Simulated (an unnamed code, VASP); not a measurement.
Two plane-wave programs on SnSe2

File INCAR:

```
SYSTEM = SnSe2
  PREC = Accurate
  ENCUT = 500
  EDIFF = 1E-7
  ISMEAR = 0
  SIGMA = 0.01
  LREAL = .False.
  LASPH = .True.
  NELM = 120
  ALGO = Normal
  ISIF = 3
  LWAVE = .False.
  LCHARG = .False.
  GGA = PE
  IVDW = 12
  IBRION = 2
  NSW = 80
  EDIFFG = -0.001
  GGA_COMPAT = .False.
  NELMIN = 4
```

KPOINTS

```
regular mesh
0
Gamma
  12 12 8
  0 0 0
```

POSCAR

```
SnSe2
1.0
    3.8110000000      0.0000000000      0.0000000000
   -1.9055000000      3.3004228138      0.0000000000
    0.0000000000      0.0000000000      6.1360000000
Sn Se
1 2
Direct
    0.0000000000      0.0000000000      0.0000000000
    0.3333333333      0.6666666667      0.2490000000
    0.6666666667      0.3333333333      0.7510000000
```

Input for the unnamed code:

```yaml
crystal:
  lattice:
    - [3.811, 0.0, 0.0]
    - [-1.9055, 3.3004228138, 0.0]
    - [0.0, 0.0, 6.136]
  atoms:
    - { symbol: Sn, position: [0.0, 0.0, 0.0] }
    - { symbol: Se, position: [0.3333333333, 0.6666666667, 0.249] }
    - { symbol: Se, position: [0.6666666667, 0.3333333333, 0.751] }
scf:
  occupations: { method: fixed }
output:
  forces: true
  stress: true
  eigenvalues: true
  write_density: true
  write_potential: true
  elf: true
  volumetric_format: npy
hamiltonian:
  xc: pbe
  dispersion: d3bj
relax:
  f_tol: 0.001
  max_steps: 60
  cell: { stress_tol: 0.03 }
kpoints:
  mp_grid: { grid: [12, 12, 8] }
```

Alike in both runs: task relaxation of cell and atoms; functional PBE; dispersion D3(BJ); k mesh 12 × 12 × 8; no spin polarisation.

```csv
,VASP,unnamed code
version,VASP 6.6.1,unnamed code
potentials or method,"VASP PAW PBE potentials, release 64 (Sn_d, Se)","scalar-relativistic, plane waves, PAW"
plane-wave cutoff (eV),500,420
occupations,"gaussian, width 0.01 eV",fixed
valence electrons in the cell,26,46
```

|  | VASP | unnamed code | unnamed code less VASP |
| --- | --- | --- | --- |
| gap on the k mesh at the Fermi level, each at its own relaxed structure (eV) | 0.36 | 0.37 | +0.013 |
| relaxed volume (Å³/atom) | 25.58 | 25.58 | -0.001 |
| relaxed length of the cell vector where the two differ most in proportion (Å) | 6.005 | 6.009 | +0.0037 |

VASP's potentials hold 26 valence electrons a cell and the unnamed code's 46, so a difference there can come from the potentials and not from the codes. The unnamed code's warnings: metallic iterate.

Time and hardware:

|  | unnamed code | VASP |
| --- | --- | --- |
| wall time | 21 s | not given |
| run on | 8 threads | 1 core |
| processor | Intel Xeon Platinum 8375C (Ice Lake) | virtual AMD Turin |
| launch command | `dft run input.yaml --threads 8 --pin off --max-ram 10240MiB --backend cpu --events-out ev --progress --plain --runs-dir out` | `mpirun -np 1 vasp_std > vasp.out` |

Each run was timed once on a shared host, so it is rough. The unnamed code's time covers its whole relaxation, of 8 steps. The unnamed code was a development build. These times show the scale of the cost.
